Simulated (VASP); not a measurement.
# Al6O (P3m1) in VASP: single point with PBE

Aim: the single point of Al6O with PBE.

Program: VASP 6.6.1. These are calculated values, not measurements. Logs are shortened: lines on timing, memory, paths and dates and some standing lists are left out, and cuts for length are marked.

## Step 1: The cell of the first run

Symmetry: P3m1, No. 156, trigonal system. The conventional cell has a = 2.792 Å, b = 2.792 Å, c = 14.087 Å, α = 90.00°, β = 90.00°, γ = 120.00°. Al (site symmetry 3m) has 3 O at 1.89 Å within 2.5 Å. Al (site symmetry 3m) has 1 O at 1.97 Å within 2.6 Å. Within 3.6 Å of Al (site symmetry 3m) lie 12 Al at 2.75 to 2.79 Å. Al (site symmetry 3m) has 12 Al at 2.74 to 2.79 Å within 3.6 Å. Al (site symmetry 3m) has 12 Al at 2.75 to 2.79 Å within 3.6 Å. Within 3.6 Å of Al (site symmetry 3m) lie 12 Al at 2.72 to 2.79 Å and 3 O at 3.56 Å. O (site symmetry 3m) has 4 Al at 1.89 to 1.97 Å within 2.5 Å.

## Step 2: Single point, PBE (13.59 Å³/atom)

Input file INCAR:

```
ALGO = Normal
EDIFF = 1E-6
ENCUT = 600
GGA = PE
GGA_COMPAT = F
ISIF = 2
ISMEAR = 0
LASPH = T
LCHARG = F
LREAL = F
LWAVE = F
NBANDS = 21
NELM = 120
PREC = Accurate
SIGMA = 0.1
```

Input file KPOINTS:

```
k-points
0
Gamma
  12 12 2
```

Input file POSCAR:

```
Al6O
1.0
    2.7924087284      0.0000000000      0.0000000000
   -1.3962043642      2.4182968965      0.0000000000
    0.0000000000      0.0000000000     14.0865457128
Al O
6 1
Direct
    0.3333333333      0.6666666667      0.0701660747
    0.0000000000      0.0000000000      0.8606020420
    0.6666666667      0.3333333333      0.6997459044
    0.0000000000      0.0000000000      0.3829729150
    0.3333333333      0.6666666667      0.5419621094
    0.6666666667      0.3333333333      0.2252583995
    0.0000000000      0.0000000000      0.0002925549
```

Potentials or basis: VASP PAW PBE potentials, release 64 (Al, O).

Launch:

```
cat potpaw_PBE.64/Al/POTCAR potpaw_PBE.64/O/POTCAR > POTCAR
mpirun -np 1 vasp_std > vasp.out
```

OUTCAR:

```text
EDIFF = 1E-6
   ENCUT = 600
   GGA = PE
   ISIF = 2
   ISMEAR = 0
   LASPH = T
   LREAL = F
   NELM = 120
   PREC = Accurate

 ion  position               nearest neighbor table
   1  0.333  0.667  0.070-   7 1.89   7 1.89   7 1.89   6 2.72   6 2.72   6 2.72   2 3.36   2 3.36
                             2 3.36
   2  0.000  0.000  0.861-   7 1.97   3 2.78   3 2.78   3 2.78   1 3.36   1 3.36   1 3.36
   3  0.667  0.333  0.700-   5 2.75   5 2.75   5 2.75   2 2.78   2 2.78   2 2.78
   4  0.000  0.000  0.383-   6 2.74   6 2.74   6 2.74   5 2.76   5 2.76   5 2.76
   5  0.333  0.667  0.542-   3 2.75   3 2.75   3 2.75   4 2.76   4 2.76   4 2.76
   6  0.667  0.333  0.225-   1 2.72   1 2.72   1 2.72   4 2.74   4 2.74   4 2.74
   7  0.000  0.000  0.000-   1 1.89   1 1.89   1 1.89   2 1.97

  LATTYP: Found a hexagonal cell.
 ALAT       =     2.7924087284
 C/A-ratio  =     5.0445859052

  Lattice vectors:

 A1 = (   2.7924087284,   0.0000000000,   0.0000000000)
 A2 = (  -1.3962043642,   2.4182968965,   0.0000000000)
 A3 = (   0.0000000000,   0.0000000000,  14.0865457128)

Analysis of symmetry for initial positions (statically):
=====================================================================
 Subroutine PRICEL returns:
 Original cell was already a primitive cell.

 Routine SETGRP: Setting up the symmetry group for a
 hexagonal supercell.

 Subroutine GETGRP returns: Found  6 space group operations
 (whereof  6 operations were pure point group operations)
 out of a pool of 24 trial point group operations.

The static configuration has the point symmetry C_3v.

Analysis of symmetry for dynamics (positions and initial velocities):
=====================================================================
 Subroutine PRICEL returns:
 Original cell was already a primitive cell.

 Routine SETGRP: Setting up the symmetry group for a
 hexagonal supercell.

 Subroutine GETGRP returns: Found  6 space group operations
 (whereof  6 operations were pure point group operations)
 out of a pool of 24 trial point group operations.

The dynamic configuration has the point symmetry C_3v.

 Subroutine INISYM returns: Found  6 space group operations
 (whereof  6 operations are pure point group operations),
 and found     1 'primitive' translations

----------------------------------------------------------------------------------------

                                     Primitive cell

  volume of cell :      95.1247

  direct lattice vectors                    reciprocal lattice vectors
     2.792408728  0.000000000  0.000000000     0.358113764  0.206757078  0.000000000
[... 105 lines left out ...]
   TEBEG  =    0.0;   TEEND  =   0.0 temperature during run
   PSTRESS=    0.0 pullay stress
   NELECT =      24.0000    total number of electrons
   NUPDOWN=      -1.0000    fix difference up-down
   EMIN   =  10.00;   EMAX   =-10.00  energy-range for DOS
   EFERMI =   0.00;   METHOD = LEGACY
   ISMEAR =     0;   SIGMA  =   0.10  broadening in eV -4-tet -1-fermi 0-gaus
   EFERMI_NEDOS =   21; number of points for ismear=-14 and -15
   IALGO  =     38    algorithm
   IMIX   =      4    mixing-type and parameters
     AMIX     =   0.40;   BMIX     =  1.00
     AMIX_MAG =   1.60;   BMIX_MAG =  1.00
  volume/ion in A,a.u.               =      13.59        91.70
  Fermi-wavevector in a.u.,A,eV,Ry     =   1.034461  1.954848 14.559730  1.070110
  Thomas-Fermi vector in A             =   2.168758
   LORBIT       =      0    0 simple, 1 ext, 2 COOP (PROOUT), +10 PAW based schemes
   GGA     = PE    functional components
   LHFCALC =     F    Hartree Fock is set to
   AEXX    =    0.0000 exact exchange contribution
   IVDW    =     0    specifies the selected vdW correction
   LEPSILON=     F    determine dielectric tensor
   LRPA    =     F    only Hartree local field effects (RPA)
 non-spin polarized calculation
 Gauss-broadening in eV      SIGMA  =   0.10
  energy-cutoff  :      600.00
  volume of cell :       95.12
 maximum number of plane-waves:      3248
 NGX is ok and might be reduce to    24

 number of electron      24.0000003 magnetization

 Free energy of the ion-electron system (eV)
  ---------------------------------------------------
  ext. energy  EPLUGINS =         0.00000000
  ---------------------------------------------------
  free energy    TOTEN  =       -31.29502093 eV

  energy without entropy =      -31.27796753  energy(sigma->0) =      -31.28649423

 E-fermi :   9.1810     XC(G=0): -10.6808

 val. band max:        9.1736560494   @ k =   0.3333   0.0833   0.0000
 cond. band min:       9.1928570789   @ k =   0.3333  -0.0000   0.0000
 fundamental gap:      0.0192010295
 Fermi energy:         9.1810083880

 k-point     1 :       0.0000    0.0000    0.0000
  band No.  band energies     occupation
      1     -13.2602      2.00000
      2      -2.4249      2.00000
      3      -2.2778      2.00000
      4      -0.8098      2.00000
      5      -0.6506      2.00000
      6       2.0562      2.00000
[... 565 lines left out ...]
     20      15.6485      0.00000
     21      16.1715      0.00000

 [... further k-points ...]

------------------------ aborting loop because EDIFF is reached ----------------------------------------

  FORCE on cell =-STRESS in cart. coord.  units (eV):
  Direction    XX          YY          ZZ          XY          YZ          ZX
  --------------------------------------------------------------------------------------
  -------------------------------------------------------------------------------------
  Total        5.8648275      5.8648275      5.8259447      0.0000000      0.0000000      0.0000000
  in kB       98.7808389     98.7808389     98.1259388      0.0000000      0.0000000      0.0000000
  external PRESSURE =      98.5625389 kB  Pullay stress =       0.0000000 kB

 VOLUME and BASIS-vectors are now :
 -----------------------------------------------------------------------------
  energy-cutoff  :      600.00
  volume of cell :       95.12
      direct lattice vectors                 reciprocal lattice vectors
     2.792408728  0.000000000  0.000000000     0.358113764  0.206757078  0.000000000
    -1.396204364  2.418296896  0.000000000     0.000000000  0.413514156  0.000000000
     0.000000000  0.000000000 14.086545713     0.000000000  0.000000000  0.070989725

 POSITION                                       TOTAL-FORCE (eV/Angst)
 -----------------------------------------------------------------------------------
     -0.00000      1.61220      0.98840        -0.000000     -0.000000     -0.001677
      0.00000      0.00000     12.12291         0.000000     -0.000000      0.011436
      1.39620      0.80610      9.85700         0.000000     -0.000000     -0.000245
      0.00000      0.00000      5.39477        -0.000000     -0.000000     -0.002083
     -0.00000      1.61220      7.63437        -0.000000      0.000000      0.001255
      1.39620      0.80610      3.17311        -0.000000     -0.000000      0.002048
      0.00000      0.00000      0.00412         0.000000     -0.000000     -0.010734
 -----------------------------------------------------------------------------------
    total drift:                                0.000000      0.000000      0.000548

  FREE ENERGIE OF THE ION-ELECTRON SYSTEM (eV)
  ---------------------------------------------------
  free  energy   TOTEN  =       -31.2950209288 eV

  energy  without entropy=      -31.2779675269  energy(sigma->0) =      -31.28649423
```

OSZICAR:

```text
N       E                     dE             d eps       ncg     rms          rms(c)
DAV:   1     0.491254951392E+02    0.49125E+02   -0.10063E+04  1596   0.107E+03
DAV:   2    -0.273174149709E+02   -0.76443E+02   -0.72650E+02  1954   0.152E+02
DAV:   3    -0.326861448326E+02   -0.53687E+01   -0.52789E+01  2153   0.365E+01
DAV:   4    -0.327361382512E+02   -0.49993E-01   -0.49912E-01  1953   0.379E+00
DAV:   5    -0.327366859148E+02   -0.54766E-03   -0.54763E-03  2022   0.456E-01    0.790E+00
DAV:   6    -0.313804341165E+02    0.13563E+01   -0.70203E+00  1938   0.148E+01    0.326E+00
DAV:   7    -0.313375757794E+02    0.42858E-01   -0.71048E-01  1964   0.432E+00    0.190E+00
DAV:   8    -0.313244491556E+02    0.13127E-01   -0.58482E-01  1957   0.278E+00    0.108E+00
DAV:   9    -0.312955388182E+02    0.28910E-01   -0.19258E-01  1986   0.173E+00    0.269E-01
DAV:  10    -0.312949961086E+02    0.54271E-03   -0.10595E-02  1934   0.603E-01    0.204E-01
DAV:  11    -0.312950441846E+02   -0.48076E-04   -0.14737E-03  1993   0.198E-01    0.152E-01
DAV:  12    -0.312950356776E+02    0.85070E-05   -0.43829E-04  2180   0.120E-01    0.516E-02
DAV:  13    -0.312950212413E+02    0.14436E-04   -0.22004E-04  1902   0.747E-02    0.208E-02
DAV:  14    -0.312950207014E+02    0.53989E-06   -0.16249E-05  1963   0.215E-02    0.854E-03
DAV:  15    -0.312950209288E+02   -0.22745E-06   -0.56403E-07  1217   0.485E-03
   1 F= -.31295021E+02 E0= -.31286494E+02  d E =-.170534E-01
```

Run time: 81 s. Hardware: 1 thread of Intel Xeon 8481C, shared host; peak memory 0.28 GiB.

What came out:

| Item | Value |
| --- | --- |
| Free energy | -31.2950 eV |
| Pressure | 9.9 GPa |
| Largest force | 0.011 eV/Å |
| Band gap on the k mesh | zero (bands 12 and 13 overlap by 4.21 eV) |

Forces in eV/Å, atoms in the order of the input:
```
Al   0.000  0.000 -0.002
Al   0.000  0.000  0.011
Al   0.000  0.000  0.000
Al   0.000  0.000 -0.002
Al   0.000  0.000  0.001
Al   0.000  0.000  0.002
O    0.000  0.000 -0.011
```

Levels at points of the mesh, in eV from the Fermi level:
```
           k point  band 8  band 9  band 10  band 11  band 12  band 13  band 14  band 15
(0.00, 0.00, 0.00)   -5.11   -5.11    -3.08    -1.94     2.11     3.07     6.61     8.27
(0.50, 0.00, 0.00)   -4.64   -3.88    -3.68    -3.11    -1.63    -0.70    -0.42     1.04
(0.00, 0.00, 0.50)   -5.11   -5.11    -4.33    -0.62     0.64     4.79     5.22     9.03
(0.50, 0.00, 0.50)   -4.67   -4.11    -3.62    -2.59    -2.17    -0.89    -0.05     1.51
```

Caveat: the cell stands under pressure.
